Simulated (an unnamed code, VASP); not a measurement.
## One calculation of Cu, two programs

```xyz
1
Lattice="-1.2598 1.2598 1.7818 1.2598 -1.2598 1.7818 1.2598 1.2598 -1.7818" Properties=species:S:1:pos:R:3 pbc="T T T"
Cu    0.0000    0.0000    1.7818
```

Alike in both runs: functional PBEsol; k mesh 30 × 30 × 30; occupations gaussian, width 0.1 eV; no spin polarisation.

The unnamed code relaxed the structure, and its values are those at the end. VASP's run is a single point on that final structure, the one shown.

|  | VASP | unnamed code |
| --- | --- | --- |
| version | VASP 6.6.1 | unnamed code |
| potentials or method | VASP PAW PBE potentials, release 64 (Cu) | scalar-relativistic, plane waves, PAW |
| plane-wave cutoff (eV) | 520 | 420 |
| valence electrons in the cell | 11 | 19 |

|  | VASP | unnamed code | unnamed code less VASP |
| --- | --- | --- | --- |
| gap on the k mesh at the Fermi level (eV) | none | none | - |
| pressure (GPa) | 0.7 | 0.0 | -0.70 |

VASP's potentials were made for PBE, not for PBEsol. A gap of «none» marks a metal or a gap that the smearing closes. VASP's potentials hold 11 valence electrons a cell and the unnamed code's 19, so a difference there can come from the potentials and not from the codes.
